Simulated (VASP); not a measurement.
The system is Cd.

```
Cd
1.0
     2.97208    0.00000    0.00000
    -1.48604    2.57390    0.00000
     0.00000    0.00000    5.45968
Cd
2
Cartesian
  0.0000 1.7159 1.3649
  1.4860 0.8580 4.0948
```

Base run:

```yaml
Program: VASP 6.6.1
Functional: PBEsol
Potentials_or_basis: VASP PAW PBE potentials, release 64 (Cd)
Cutoff: 500 eV
k_mesh: 10 × 10 × 5
Occupations: fermi-dirac, width 0.05 eV
Spin: no spin polarisation
```

Its results: band gap on the k mesh zero (bands 12 and 13 overlap by 3.79 eV); pressure 0.3 GPa.

Task: The run is repeated on the same cell with these changes: functional from PBEsol to r2SCAN; cutoff from 500 eV to 550 eV. What comes out?

Result: Band gap on the k mesh zero (bands 12 and 13 overlap by 3.92 eV); pressure 2.6 GPa.

Caveats: the PAW data sets were made with another functional, which shifts forces and pressure a little.

Wall-clock times with 2 atoms in the input: PBEsol single point, 12 s; r2SCAN single point, 63 s. They ran on one MPI rank of Intel Xeon 8481C. The times give a sense of scale, and aren't a controlled comparison. The hosts were shared, so the times are rough.
